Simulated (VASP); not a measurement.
Runs of VASP 6.6.1 on PbF2. It takes space group Fm-3m (No. 225, cubic). The conventional cell has a = 5.892 Å, b = 5.892 Å, c = 5.892 Å, α = 90.00°, β = 90.00°, γ = 90.00°. Within 3.4 Å of Pb (site symmetry m-3m) lie 8 F at 2.55 Å. Within 3.4 Å of F (site symmetry -43m) lie 4 Pb at 2.55 Å and 6 F at 2.95 Å. 

| level | potentials or basis | k mesh | grid for exact exchange (PRECFOCK) | share of exact exchange | screening parameter | gap on the mesh (eV) | pressure (GPa) |
| --- | --- | --- | --- | --- | --- | --- | --- |
| LDA | VASP PAW LDA potentials, release 64 (Pb_d, F) | 4 × 4 × 4 | - | - | - | 4.22 | -3.3 |
| PBE | VASP PAW PBE potentials, release 64 (Pb_d, F) | 4 × 4 × 4 | - | - | - | (a) | 4.0 |
| PBE | VASP PAW PBE potentials, release 64 (Pb_d, F) | 6 × 6 × 6 | - | - | - | 4.44 | 4.0 |
| HSE06 | VASP PAW PBE potentials, release 64 (Pb_d, F) | 4 × 4 × 4 | Normal | 0.25 | 0.2079 1/Å | (b) | (c) |
| r2SCAN | VASP PAW PBE potentials, release 64 (Pb_d, F) | 4 × 4 × 4 | - | - | - | 4.93 | 1.1 |

Alike in all rows: task single point; no spin polarisation; cell as given; cutoff (eV) 520; smearing gaussian 0.01 eV.

Problem. Estimate the missing entries.

Solution. (a) 4.41; (b) 5.71; (c) 2.3.

Caveats: some runs use coarse meshes; spin-orbit coupling is left out, which moves the levels of the heavy elements; the PAW data sets were made with another functional, which shifts forces and pressure a little (at least some runs); the cell stands under pressure (at least some runs).

A k mesh can miss the band edges, and the runs leave out spin-orbit coupling on Pb.

Wall times with 3 atoms in the input: LDA single point, 10 s; PBE single point (2 runs), 14 to 23 s each; r2SCAN single point, 58 s; HSE06 single point, 27 min. They ran on one MPI rank of AMD EPYC 7R43 (Zen 3). Launch command: `mpirun -np 1 vasp_std > vasp.out`. The times give a sense of scale, and aren't a controlled comparison. The hosts were shared with other jobs.
